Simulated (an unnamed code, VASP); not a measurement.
CrGa3 in VASP and in the unnamed code

```
Ga Cr
1.0
     0.00000    3.05466    3.05466
     3.05466    0.00000    3.05466
     3.05466    3.05466    0.00000
Ga Cr
3 1
Direct
  0.25000 0.25000 0.25000
  0.75000 0.75000 0.75000
  0.50000 0.50000 0.50000
  0.00000 0.00000 0.00000
```

Alike in both runs: task relaxation of cell and atoms; functional PBE; k mesh 6 × 6 × 6; occupations gaussian, width 0.1 eV; collinear spin.

|  | VASP | unnamed code |
| --- | --- | --- |
| version | VASP 6.6.1 | unnamed code |
| potentials or method | VASP PAW PBE potentials, release 64 (Ga_d, Cr_pv) | scalar-relativistic, plane waves, PAW |
| plane-wave cutoff (eV) | 600 | 420 |
| valence electrons in the cell | 51 | 53 |

|  | VASP | unnamed code | unnamed code less VASP |
| --- | --- | --- | --- |
| gap on the k mesh at the Fermi level, each at its own relaxed structure (eV) | none | none | - |
| net moment per atom (μB) | 1.03 | 1.03 | -0.004 |
| size of the moment on the site where the two differ most (μB) | 3.60 | 3.58 | -0.026 |
| relaxed volume (Å³/atom) | 17.25 | 17.13 | -0.114 |
| relaxed length of the cell vector where the two differ most in proportion (Å) | 4.604 | 4.594 | -0.0101 |

Site moments also hang on the region over which each program counts them. A gap of «none» marks a metal or a gap that the smearing closes. VASP's potentials hold 51 valence electrons a cell and the unnamed code's 53, so a difference there can come from the potentials and not from the codes.

Noted on VASP's run: the volume moved by over 15 %.

Time and hardware:

|  | VASP | unnamed code |
| --- | --- | --- |
| wall time | not given | 13 s |
| run on | 1 core | 1 thread |
| processor | Intel Xeon Platinum 8259CL (Skylake/Cascade Lake) | Intel Xeon 6975P-C (Granite Rapids) |
| launch command | `mpirun -np 1 vasp_std > vasp.out` | `dft run input.yaml --threads 1 --pin off --max-ram 2560MiB --backend cpu --events-out ev --progress --plain --runs-dir out` |

Each run was timed once on a shared host, so it is rough. The unnamed code's time covers its whole relaxation, of 5 steps. The unnamed code was a development build. These times show the scale of the cost.
